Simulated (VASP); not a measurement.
# CaSe in VASP: relaxation of the atoms with PBEsol

Aim: the relaxation of the atoms of CaSe with PBEsol.

All numbers are computed with VASP 6.6.1; they aren't measurements. Logs are shortened: lines on timing, memory, paths and dates and some standing lists are left out, and cuts for length are marked.

## 1. The cell of the first run

The cell holds a slab with vacuum, 8 atoms: a = 4.180 Å, b = 4.180 Å, c = 28.868 Å, α = 90.00°, β = 90.00°, γ = 90.00°.

## 2. Relaxation of the atoms, PBEsol

The input, INCAR:

```
SYSTEM = CaSe
PREC = Accurate
ENCUT = 520
EDIFF = 1E-6
ISMEAR = 0
SIGMA = 0.05
LREAL = .FALSE.
LASPH = .TRUE.
NELM = 60
ALGO = Normal
ISIF = 2
LWAVE = .FALSE.
LCHARG = .FALSE.
LDIPOL = .TRUE.
IDIPOL = 3
DIPOL = 0.5 0.5 0.500
GGA = PS
IBRION = 2
NSW = 60
EDIFFG = -0.04
KPAR = 2
```

The input, KPOINTS:

```
Automatic mesh
0
G
  6 6 1
  0 0 0
```

The input, POSCAR:

```
CaSe
1.0
    4.1804152900      0.0000000000      0.0000000000
    0.0000000000      4.1804152900      0.0000000000
    0.0000000000      0.0000000000     28.8679999561
Ca Se
4 4
Selective dynamics
Direct
    0.5000000000      0.5000000000      0.3464043237  F F F
    0.0000000000      0.0000000000      0.4488014381  F F F
    0.5000000000      0.5000000000      0.5511985619  T T T
    0.0000000000      0.0000000000      0.6535956763  T T T
    0.0000000000      0.0000000000      0.3464043237  F F F
    0.5000000000      0.5000000000      0.4488014381  F F F
    0.0000000000      0.0000000000      0.5511985619  T T T
    0.5000000000      0.5000000000      0.6535956763  T T T
```

Potentials or basis: VASP PAW PBE potentials, release 64 (Ca_sv, Se).

Command:

```
> cat potpaw_PBE.64/Ca_sv/POTCAR potpaw_PBE.64/Se/POTCAR > POTCAR
> mpirun -np 2 vasp_std > vasp.out
```

OUTCAR:

```text
SYSTEM = CaSe
   PREC = Accurate
   ENCUT = 520
   EDIFF = 1E-6
   ISMEAR = 0
   LREAL = .FALSE.
   LASPH = .TRUE.
   NELM = 60
   ISIF = 2
   GGA = PS
   IBRION = 2
   NSW = 60
   EDIFFG = -0.04

 ion  position               nearest neighbor table
   1  0.500  0.500  0.346-   6 2.96   5 2.96   5 2.96   5 2.96   5 2.96
   2  0.000  0.000  0.449-   5 2.96   6 2.96   6 2.96   6 2.96   6 2.96   7 2.96
   3  0.500  0.500  0.551-   8 2.96   7 2.96   7 2.96   7 2.96   7 2.96   6 2.96
   4  0.000  0.000  0.654-   7 2.96   8 2.96   8 2.96   8 2.96   8 2.96
   5  0.000  0.000  0.346-   2 2.96   1 2.96   1 2.96   1 2.96   1 2.96
   6  0.500  0.500  0.449-   1 2.96   2 2.96   2 2.96   2 2.96   2 2.96   3 2.96
   7  0.000  0.000  0.551-   4 2.96   3 2.96   3 2.96   3 2.96   3 2.96   2 2.96
   8  0.500  0.500  0.654-   3 2.96   4 2.96   4 2.96   4 2.96   4 2.96

  LATTYP: Found a simple tetragonal cell.
 ALAT       =     4.1804152900
 C/A-ratio  =     6.9055340088

  Lattice vectors:

 A1 = (   4.1804152900,   0.0000000000,   0.0000000000)
 A2 = (   0.0000000000,   4.1804152900,   0.0000000000)
 A3 = (   0.0000000000,   0.0000000000,  28.8679999561)

Analysis of symmetry for initial positions (statically):
=====================================================================
 Subroutine PRICEL returns:
 Original cell was already a primitive cell.

 Routine SETGRP: Setting up the symmetry group for a
 simple tetragonal supercell.

 Subroutine GETGRP returns: Found 16 space group operations
 (whereof  8 operations were pure point group operations)
 out of a pool of 16 trial point group operations.

The static configuration has the point symmetry C_4v.
 The point group associated with its full space group is D_4h.

Analysis of symmetry for dynamics (positions and initial velocities):
=====================================================================
 Subroutine PRICEL returns:
 Original cell was already a primitive cell.

 Routine SETGRP: Setting up the symmetry group for a
 simple tetragonal supercell.

 Subroutine GETGRP returns: Found 16 space group operations
 (whereof  8 operations were pure point group operations)
 out of a pool of 16 trial point group operations.

The dynamic configuration has the point symmetry C_4v.
 The point group associated with its full space group is D_4h.

Analysis of constrained symmetry for selective dynamics:
=====================================================================
 Subroutine PRICEL returns:
 Original cell was already a primitive cell.

 Routine SETGRP: Setting up the symmetry group for a
 simple tetragonal supercell.

 Subroutine GETGRP returns: Found  8 space group operations
 (whereof  8 operations were pure point group operations)
 out of a pool of 16 trial point group operations.

The constrained configuration has the point symmetry C_4v.

 Subroutine INISYM returns: Found  8 space group operations
 (whereof  8 operations are pure point group operations),
 and found     1 'primitive' translations

----------------------------------------------------------------------------------------

                                     Primitive cell

  volume of cell :     504.4935

  direct lattice vectors                    reciprocal lattice vectors
     4.180415290  0.000000000  0.000000000     0.239210684  0.000000000  0.000000000
     0.000000000  4.180415290  0.000000000     0.000000000  0.239210684  0.000000000
     0.000000000  0.000000000 28.867999956     0.000000000  0.000000000  0.034640432

  length of vectors
     4.180415290  4.180415290 28.867999956     0.239210684  0.239210684  0.034640432
[... 60 lines left out ...]
   k-points           NKPTS =     10   k-points in BZ     NKDIM =     10   number of bands    NBANDS=     38
   number of dos      NEDOS =    301   number of ions     NIONS =      8
   total plane-waves  NPLWV = 221184
   dimension x,y,z NGX =    32 NGY =   32 NGZ =  216
   dimension x,y,z NGXF=    64 NGYF=   64 NGZF=  432
   ions per type =               4   4
   NGX,Y,Z   is equivalent  to a cutoff of  12.73, 12.73, 12.44 a.u.
   NGXF,Y,Z  is equivalent  to a cutoff of  25.45, 25.45, 24.88 a.u.
 SYSTEM =  CaSe
   PREC   = accura    normal or accurate (medium, high low for compatibility)
   ISTART =      0    job   : 0-new  1-cont  2-samecut
   ICHARG =      2    charge: 1-file 2-atom 10-const
   ISPIN  =      1    spin polarized calculation?
   LNONCOLLINEAR =      F non collinear calculations
   LSORBIT =      F    spin-orbit coupling
   LASPH  =      T    aspherical Exc in radial PAW
   ENCUT  =  520.0 eV  38.22 Ry    6.18 a.u.   7.77  7.77 53.68*2*pi/ulx,y,z
   NELM   =     60;   NELMIN=  2; NELMDL= -5     # of ELM steps
   EDIFF  = 0.1E-05   stopping-criterion for ELM
   LREAL  =      F    real-space projection
   EDIFFG = -.4E-01   stopping-criterion for IOM
   NSW    =     60    number of steps for IOM
   IBRION =      2    ionic relax: 0-MD 1-quasi-New 2-CG
   NFREE  =      1    steps in history (QN), initial steepest desc. (CG)
   ISIF   =      2    stress and relaxation
   ISYM   =      2    0-nonsym 1-usesym 2-fastsym
   POTIM  = 0.5000    time-step for ionic-motion
   TEBEG  =    0.0;   TEEND  =   0.0 temperature during run
   PSTRESS=    0.0 pullay stress
   NELECT =      64.0000    total number of electrons
   NUPDOWN=      -1.0000    fix difference up-down
   EMIN   =  10.00;   EMAX   =-10.00  energy-range for DOS
   EFERMI =   0.00;   METHOD = LEGACY
   ISMEAR =     0;   SIGMA  =   0.05  broadening in eV -4-tet -1-fermi 0-gaus
   EFERMI_NEDOS =   21; number of points for ismear=-14 and -15
   IALGO  =     38    algorithm
   IMIX   =      4    mixing-type and parameters
     AMIX     =   0.40;   BMIX     =  1.00
     AMIX_MAG =   1.60;   BMIX_MAG =  1.00
  volume/ion in A,a.u.               =      63.06       425.56
  Fermi-wavevector in a.u.,A,eV,Ry     =   0.822589  1.554468  9.206422  0.676653
  Thomas-Fermi vector in A             =   1.933951
   LORBIT       =      0    0 simple, 1 ext, 2 COOP (PROOUT), +10 PAW based schemes
   GGA     = PS    functional components
   LHFCALC =     F    Hartree Fock is set to
   AEXX    =    0.0000 exact exchange contribution
   IVDW    =     0    specifies the selected vdW correction
   LEPSILON=     F    determine dielectric tensor
   LRPA    =     F    only Hartree local field effects (RPA)
 conjugate gradient relaxation of ions
 non-spin polarized calculation
 Gauss-broadening in eV      SIGMA  =   0.05
  energy-cutoff  :      520.00
  volume of cell :      504.49
 maximum number of plane-waves:     13602
 NGX is ok and might be reduce to    32

--------------------------------------- Ionic step        1  -------------------------------------------

 number of electron      64.0000006 magnetization

 Free energy of the ion-electron system (eV)
  ---------------------------------------------------
  ext. energy  EPLUGINS =         0.00000000
  ---------------------------------------------------
  free energy    TOTEN  =       -39.27828504 eV

  energy without entropy =      -39.27828504  energy(sigma->0) =      -39.27828504

------------------------ aborting loop because EDIFF is reached ----------------------------------------

  FORCE on cell =-STRESS in cart. coord.  units (eV):
  Direction    XX          YY          ZZ          XY          YZ          ZX
  --------------------------------------------------------------------------------------
  -------------------------------------------------------------------------------------
  Total       -3.3520560     -3.3520560     -1.5120010      0.0000000      0.0000000     -0.0000000
  in kB      -10.6455058    -10.6455058     -4.8018337      0.0000000      0.0000000     -0.0000000
  external PRESSURE =      -8.6976151 kB  Pullay stress =       0.0000000 kB
[... 23 lines left out ...]
  FREE ENERGIE OF THE ION-ELECTRON SYSTEM (eV)
  ---------------------------------------------------
  free  energy   TOTEN  =       -39.2782850404 eV

  energy  without entropy=      -39.2782850404  energy(sigma->0) =      -39.27828504

 dipolmoment           0.000000      0.000000     -0.000000 electrons x Angstroem

--------------------------------------- Ionic step        2  -------------------------------------------

 number of electron      64.0000004 magnetization

------------------------ aborting loop because EDIFF is reached ----------------------------------------

 vacuum level on the upper side and lower side of the slab       (xc-potential included)        -0.017        -0.195

  FORCE on cell =-STRESS in cart. coord.  units (eV):
  Direction    XX          YY          ZZ          XY          YZ          ZX
  --------------------------------------------------------------------------------------
  -------------------------------------------------------------------------------------
  Total       -3.3301551     -3.3301551     -1.4527770      0.0000000      0.0000000     -0.0000000
  in kB      -10.5759527    -10.5759527     -4.6137493      0.0000000      0.0000000     -0.0000000
  external PRESSURE =      -8.5885516 kB  Pullay stress =       0.0000000 kB
[... 155 lines left out ...]
--------------------------------------- Ionic step        6  -------------------------------------------

 number of electron      64.0000004 magnetization

 dipolmoment           0.000000      0.000000      0.037840 electrons x Angstroem

 Free energy of the ion-electron system (eV)
  ---------------------------------------------------
  ext. energy  EPLUGINS =         0.00000000
  ---------------------------------------------------
  free energy    TOTEN  =       -39.30563978 eV

  energy without entropy =      -39.30563978  energy(sigma->0) =      -39.30563978

 E-fermi :  -1.5160     XC(G=0):  -4.2504

 val. band max:       -1.7536341447   @ k =   0.0000   0.0000   0.0000
 cond. band min:       0.3435677166   @ k =   0.0000   0.0000   0.0000
 fundamental gap:      2.0972018613
 Fermi energy:        -1.5159549451

 k-point     1 :       0.0000    0.0000    0.0000
  band No.  band energies     occupation
      1     -41.6859      2.00000
      2     -41.5115      2.00000
      3     -41.2116      2.00000
      4     -41.1417      2.00000
      5     -22.8618      2.00000
      6     -22.7255      2.00000
[... 399 lines left out ...]
     37       2.9873      0.00000
     38       2.9874      0.00000

------------------------ aborting loop because EDIFF is reached ----------------------------------------

 vacuum level on the upper side and lower side of the slab       (xc-potential included)         0.114        -0.306

  FORCE on cell =-STRESS in cart. coord.  units (eV):
  Direction    XX          YY          ZZ          XY          YZ          ZX
  --------------------------------------------------------------------------------------
  -------------------------------------------------------------------------------------
  Total       -3.2622098     -3.2622098     -1.1349547      0.0000000      0.0000000      0.0000000
  in kB      -10.3601709    -10.3601709     -3.6044048      0.0000000      0.0000000      0.0000000
  external PRESSURE =      -8.1082488 kB  Pullay stress =       0.0000000 kB
[... 23 lines left out ...]
  FREE ENERGIE OF THE ION-ELECTRON SYSTEM (eV)
  ---------------------------------------------------
  free  energy   TOTEN  =       -39.3056397828 eV

  energy  without entropy=      -39.3056397828  energy(sigma->0) =      -39.30563978

 reached required accuracy - stopping structural energy minimisation

 vacuum level on the upper side and lower side of the slab         3.034         2.567
```

It took 21 min on 2 MPI ranks of Intel Xeon Platinum 8259CL at 2.50GHz (Skylake/Cascade Lake), shared host; peak memory 0.63 GiB.

What came out:

| Item | Value |
| --- | --- |
| Free energy | -39.3056 eV |
| Energy gained by relaxing | 3.4 meV/atom |
| Ionic steps | 6 |
| Band gap on the k mesh | 2.10 eV |

The path:
```
step  energy change (eV)  largest force on free atoms (eV/Å)  pressure (GPa)
   1              0.0000                              0.4507           -0.87
   2             -0.0113                              0.3396           -0.86
   3             -0.0228                              0.1983           -0.83
   4             -0.0229                              0.1788           -0.83
   5             -0.0259                              0.1065           -0.82
   6             -0.0274                              0.0356           -0.81
```

Final structure:
```
Ca Se
1.0
     4.18042    0.00000    0.00000
     0.00000    4.18042    0.00000
     0.00000    0.00000   28.86800
Ca Se
4 4
Direct
  0.50000 0.50000 0.34640
  0.00000 0.00000 0.44880
  0.50000 0.50000 0.55221
  0.00000 0.00000 0.65028
  0.00000 0.00000 0.34640
  0.50000 0.50000 0.44880
  0.00000 0.00000 0.55076
  0.50000 0.50000 0.65506
```

Levels at points of the mesh, in eV from the valence-band top:
```csv
k point,band 29,band 30,band 31,band 32,band 33,band 34,band 35,band 36
"(0.00, 0.00, 0.00)",-0.20,-0.20,0.00,0.00,2.10,2.41,2.86,2.97
"(0.50, 0.00, 0.00)",-1.01,-1.01,-0.92,-0.89,3.87,4.03,4.47,4.52
"(0.50, 0.50, 0.00)",-1.09,-1.09,-0.66,-0.55,2.36,2.36,3.35,3.35
```

Caveat: the PAW data sets were made with another functional, which shifts forces and pressure a little.
